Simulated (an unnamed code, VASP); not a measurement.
**Ti: VASP beside the unnamed code**

```
Ti
1.0
     3.02127    0.00000    0.00000
    -1.51064    2.61650    0.00000
     0.00000    0.00000    4.39917
Ti
2
Direct
  0.33333 0.66667 0.25000
  0.66667 0.33333 0.75000
```

Alike in both runs: task single point; functional PBE; k mesh 24 × 24 × 14; occupations gaussian, width 0.15 eV; no spin polarisation.

|  | VASP | unnamed code |
| --- | --- | --- |
| version | VASP 6.6.1 | unnamed code |
| potentials or method | VASP PAW PBE potentials, release 64 (Ti_sv) | scalar-relativistic, plane waves, PAW |
| plane-wave cutoff (eV) | 520 | 420 |
| valence electrons in the cell | 24 | 24 |

```csv
,VASP,unnamed code,unnamed code less VASP
gap on the k mesh at the Fermi level (eV),none,none,-
pressure (GPa),0.1,0.4,+0.30
"traceless stress, the component that is largest in VASP (GPa)",5.78,5.80,+0.026
```

A gap of «none» marks a metal or a gap that the smearing closes.

Cost of the runs:

- unnamed code: 18 s of wall time on 1 thread of an Arm Neoverse V1, started by `dft run input.yaml --threads 1 --pin off --max-ram 2560MiB --backend cpu --events-out ev --progress --plain --runs-dir out`.

Each run was timed once on a shared host, so it is rough. A time includes anything else that the run computed. The unnamed code was a development build.
